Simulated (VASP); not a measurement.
# HfSi2 (Cmcm) in VASP: relaxation of cell and atoms with PBE

Aim: the relaxation of cell and atoms of HfSi2 with PBE.

Everything below comes from runs of VASP 6.6.1. Logs are shortened: lines on timing, memory, paths and dates and some standing lists are left out, and cuts for length are marked.

### 1 The cell of the first run

The structure is orthorhombic, space group Cmcm (No. 63). The conventional cell has a = 3.672 Å, b = 14.570 Å, c = 3.641 Å, α = 90.00°, β = 90.00°, γ = 90.00°. Within 3.7 Å of Hf (site symmetry m2m) lie 10 Si at 2.67 to 3.02 Å and 6 Hf at 3.59 to 3.67 Å. Si (site symmetry m2m) has 6 Si at 2.50 to 3.33 Å and 6 Hf at 2.67 to 3.02 Å within 3.4 Å. Si (site symmetry m2m) has 8 Si at 2.59 to 3.33 Å and 4 Hf at 2.78 to 2.79 Å within 3.4 Å.

### 2 Relaxation of cell and atoms, PBE

INCAR reads:

```
  PREC = Accurate
  ENCUT = 500
  EDIFF = 1E-7
  ISMEAR = 1
  SIGMA = 0.1
  LREAL = False
  LASPH = True
  NELM = 120
  ALGO = Normal
  ISIF = 3
  LWAVE = False
  LCHARG = False
  GGA = PE
  IBRION = 2
  NSW = 80
  EDIFFG = -0.01
  GGA_COMPAT = False
  NELMIN = 4
```

KPOINTS reads:

```
regular mesh
0
Gamma
  12 12 12
```

POSCAR reads:

```
HfSi2
1.0
    1.8360000000     -7.2850000000      0.0000000000
    1.8360000000      7.2850000000      0.0000000000
    0.0000000000      0.0000000000      3.6410000000
Hf Si
2 4
Direct
    0.8940000000      0.1060000000      0.2500000000
    0.1060000000      0.8940000000      0.7500000000
    0.5590000000      0.4410000000      0.2500000000
    0.4410000000      0.5590000000      0.7500000000
    0.2500000000      0.7500000000      0.2500000000
    0.7500000000      0.2500000000      0.7500000000
```

Potentials or basis: VASP PAW PBE potentials, release 64 (Hf_pv, Si).

Command:

```bash
$ cat potpaw_PBE.64/Hf_pv/POTCAR potpaw_PBE.64/Si/POTCAR > POTCAR
$ mpirun -np 1 vasp_std > vasp.out
```

OUTCAR:

```text
PREC = Accurate
   ENCUT = 500
   EDIFF = 1E-7
   ISMEAR = 1
   LREAL = False
   LASPH = True
   NELM = 120
   ISIF = 3
   GGA = PE
   IBRION = 2
   NSW = 80
   EDIFFG = -0.01
   NELMIN = 4

 ion  position               nearest neighbor table
   1  0.894  0.106  0.250-   4 2.67   4 2.67   4 2.67   4 2.67   6 2.78   6 2.78   5 2.79   5 2.79
                             3 3.02   3 3.02   2 3.59   2 3.59
   2  0.106  0.894  0.750-   3 2.67   3 2.67   3 2.67   3 2.67   5 2.78   5 2.78   6 2.79   6 2.79
                             4 3.02   4 3.02   1 3.59   1 3.59
   3  0.559  0.441  0.250-   4 2.50   4 2.50   2 2.67   2 2.67   2 2.67   2 2.67   1 3.02   1 3.02

   4  0.441  0.559  0.750-   3 2.50   3 2.50   1 2.67   1 2.67   1 2.67   1 2.67   2 3.02   2 3.02

   5  0.250  0.750  0.250-   6 2.59   6 2.59   6 2.59   6 2.59   2 2.78   2 2.78   1 2.79   1 2.79

   6  0.750  0.250  0.750-   5 2.59   5 2.59   5 2.59   5 2.59   1 2.78   1 2.78   2 2.79   2 2.79

  LATTYP: Found a base centered orthorhombic cell.
 ALAT       =     3.6720000000
 B/A-ratio  =     3.9678649237
 C/A-ratio  =     0.9915577342

  Lattice vectors:

 A1 = (   1.8360000000,  -7.2850000000,   0.0000000000)
 A2 = (   1.8360000000,   7.2850000000,   0.0000000000)
 A3 = (   0.0000000000,   0.0000000000,   3.6410000000)

Analysis of symmetry for initial positions (statically):
=====================================================================
 Subroutine PRICEL returns:
 Original cell was already a primitive cell.

 Routine SETGRP: Setting up the symmetry group for a
 base centered orthorhombic supercell.

 Subroutine GETGRP returns: Found  8 space group operations
 (whereof  4 operations were pure point group operations)
 out of a pool of  8 trial point group operations.

The static configuration has the point symmetry C_2h.
 The point group associated with its full space group is D_2h.

Analysis of symmetry for dynamics (positions and initial velocities):
=====================================================================
 Subroutine PRICEL returns:
 Original cell was already a primitive cell.

 Routine SETGRP: Setting up the symmetry group for a
 base centered orthorhombic supercell.

 Subroutine GETGRP returns: Found  8 space group operations
 (whereof  4 operations were pure point group operations)
 out of a pool of  8 trial point group operations.

The dynamic configuration has the point symmetry C_2h.
 The point group associated with its full space group is D_2h.

 Subroutine INISYM returns: Found  8 space group operations
 (whereof  4 operations are pure point group operations),
[... 127 lines left out ...]
  Thomas-Fermi vector in A             =   2.311264
   LORBIT       =      0    0 simple, 1 ext, 2 COOP (PROOUT), +10 PAW based schemes
   GGA     = PE    functional components
   LHFCALC =     F    Hartree Fock is set to
   AEXX    =    0.0000 exact exchange contribution
   IVDW    =     0    specifies the selected vdW correction
   LEPSILON=     F    determine dielectric tensor
   LRPA    =     F    only Hartree local field effects (RPA)
 conjugate gradient relaxation of ions
 non-spin polarized calculation
 Methfessel and Paxton  Order N= 1 SIGMA  =   0.10
  energy-cutoff  :      500.00
  volume of cell :       97.40
 maximum number of plane-waves:      2500
   NGX = 27   NGY = 27   NGZ = 13

--------------------------------------- Ionic step        1  -------------------------------------------

 number of electron      35.9999999 magnetization

 Free energy of the ion-electron system (eV)
  ---------------------------------------------------
  ext. energy  EPLUGINS =         0.00000000
  ---------------------------------------------------
  free energy    TOTEN  =       -44.87731639 eV

  energy without entropy =      -44.87738843  energy(sigma->0) =      -44.87734040

------------------------ aborting loop because EDIFF is reached ----------------------------------------

  FORCE on cell =-STRESS in cart. coord.  units (eV):
  Direction    XX          YY          ZZ          XY          YZ          ZX
  --------------------------------------------------------------------------------------
  -------------------------------------------------------------------------------------
  Total        1.3844882     -0.2860531      1.0776331      0.0000000      0.0000000      0.0000000
  in kB       22.7744000     -4.7054846     17.7267282      0.0000000      0.0000000      0.0000000
  external PRESSURE =      11.9318812 kB  Pullay stress =       0.0000000 kB
[... 101 lines left out ...]
  FREE ENERGIE OF THE ION-ELECTRON SYSTEM (eV)
  ---------------------------------------------------
  free  energy   TOTEN  =       -44.9139793811 eV

  energy  without entropy=      -44.9140911080  energy(sigma->0) =      -44.91401662

[... ionic steps 4 to 8 ...]

--------------------------------------- Ionic step        9  -------------------------------------------

 number of electron      35.9999997 magnetization

------------------------ aborting loop because EDIFF is reached ----------------------------------------
[... 75 lines left out ...]
--------------------------------------- Ionic step       11  -------------------------------------------

 number of electron      35.9999997 magnetization

 Free energy of the ion-electron system (eV)
  ---------------------------------------------------
  ext. energy  EPLUGINS =         0.00000000
  ---------------------------------------------------
  free energy    TOTEN  =       -44.93061266 eV

  energy without entropy =      -44.93053846  energy(sigma->0) =      -44.93058793

 E-fermi :   8.3366     XC(G=0): -11.3637

 val. band max:        8.3322207753   @ k =  -0.2500   0.0833   0.0833
 cond. band min:       8.3373587569   @ k =   0.5000   0.0000   0.0833
 fundamental gap:      0.0051379816
 Fermi energy:         8.3365867453

 k-point     1 :       0.0000    0.0000    0.0000
  band No.  band energies     occupation
      1     -22.5144      2.00000
      2     -22.4289      2.00000
      3     -22.4133      2.00000
      4     -22.3973      2.00000
      5     -22.3795      2.00000
      6     -22.3505      2.00000
[... 589 lines left out ...]
     21       9.0758     -0.00000
     22      10.1812     -0.00000

 [... further k-points ...]

------------------------ aborting loop because EDIFF is reached ----------------------------------------

  FORCE on cell =-STRESS in cart. coord.  units (eV):
  Direction    XX          YY          ZZ          XY          YZ          ZX
  --------------------------------------------------------------------------------------
  -------------------------------------------------------------------------------------
  Total        0.0141454      0.0229572     -0.0174988      0.0000000      0.0000000      0.0000000
  in kB        0.2306330      0.3743058     -0.2853094      0.0000000      0.0000000      0.0000000
  external PRESSURE =       0.1065431 kB  Pullay stress =       0.0000000 kB
[... 21 lines left out ...]
  FREE ENERGIE OF THE ION-ELECTRON SYSTEM (eV)
  ---------------------------------------------------
  free  energy   TOTEN  =       -44.9306126644 eV

  energy  without entropy=      -44.9305384573  energy(sigma->0) =      -44.93058793

 reached required accuracy - stopping structural energy minimisation
```

Wall time 47 min (1 thread of Intel Xeon 6975P-C (Granite Rapids), shared host); peak memory 0.68 GiB.

Results:

```yaml
Free_energy: -44.9306 eV
Relaxed_volume: 16.38 Å³/atom
Relaxed_cell: a = 7.517 Å, b = 7.517 Å, c = 3.659 Å, α = 90.00°, β = 90.00°, γ = 151.62°
Space_group_after_relaxing_to_0.1_Å: Cmcm (No. 63)
Energy_gained_by_relaxing: 8.9 meV/atom
Ionic_steps: 11
Pressure_after_relaxing: 0.0 GPa
Largest_force_after_relaxing: 0.006 eV/Å
Band_gap_on_the_k_mesh: zero (bands 18 and 19 overlap by 0.98 eV)
```

Forces on the atoms (eV/Å):
```
Hf   0.000 -0.006  0.000
Hf   0.000  0.006  0.000
Si   0.000  0.001  0.000
Si   0.000 -0.001  0.000
Si   0.000  0.004  0.000
Si   0.000 -0.004  0.000
```

The path:
| step | energy change (eV) | largest force (eV/Å) | pressure (GPa) | volume (Å³) |
| --- | --- | --- | --- | --- |
| 1 | 0.0000 | 0.6574 | 1.19 | 97.40 |
| 2 | -0.0365 | 0.3189 | -1.37 | 99.11 |
| 3 | -0.0367 | 0.2987 | -1.51 | 99.21 |
| 4 | -0.0491 | 0.0299 | 0.57 | 97.74 |
| 5 | -0.0498 | 0.0381 | 0.15 | 98.01 |
| 6 | -0.0523 | 0.0541 | 0.11 | 98.09 |
| 7 | -0.0525 | 0.0817 | 0.09 | 98.12 |
| 8 | -0.0531 | 0.0367 | -0.07 | 98.29 |
| 9 | -0.0532 | 0.0120 | -0.17 | 98.38 |
| 10 | -0.0532 | 0.0225 | 0.18 | 98.16 |
| 11 | -0.0533 | 0.0057 | 0.01 | 98.27 |

Final structure:
```xyz
6
Lattice="1.8428 -7.2872 0.0000 1.8428 7.2872 0.0000 0.0000 0.0000 3.6588" Properties=species:S:1:pos:R:3 pbc="T T T"
Hf    1.8427   -5.7512    0.9147
Hf    1.8427    5.7512    2.7441
Si    1.8427   -0.7916    0.9147
Si    1.8427    0.7916    2.7441
Si    1.8427    3.6389    0.9147
Si    1.8427   -3.6389    2.7441
```

Levels at points of the mesh, in eV from the Fermi level:
| k point | band 15 | band 16 | band 17 | band 18 | band 19 | band 20 | band 21 | band 22 |
| --- | --- | --- | --- | --- | --- | --- | --- | --- |
| (0.00, 0.00, 0.00) | -2.55 | -2.54 | -2.54 | -0.10 | 1.20 | 1.31 | 1.67 | 1.86 |
| (0.50, 0.00, 0.00) | -1.97 | -1.59 | -0.86 | -0.52 | -0.42 | 0.80 | 0.82 | 2.10 |
| (0.50, 0.50, 0.00) | -2.81 | -2.15 | -1.60 | 0.33 | 1.20 | 1.33 | 1.52 | 1.94 |
| (0.00, 0.00, 0.50) | -1.96 | -1.96 | -0.10 | -0.10 | 0.07 | 0.07 | 1.65 | 1.65 |
| (0.50, 0.00, 0.50) | -3.51 | -3.51 | -2.43 | -2.43 | 1.90 | 1.90 | 2.73 | 2.73 |
| (0.50, 0.50, 0.50) | -2.32 | -2.32 | -0.97 | -0.97 | 0.01 | 0.01 | 2.41 | 2.41 |

Caveat: spin-orbit coupling is left out, which moves the levels of the heavy elements. PBE usually gives volumes a little too large and moduli too small.
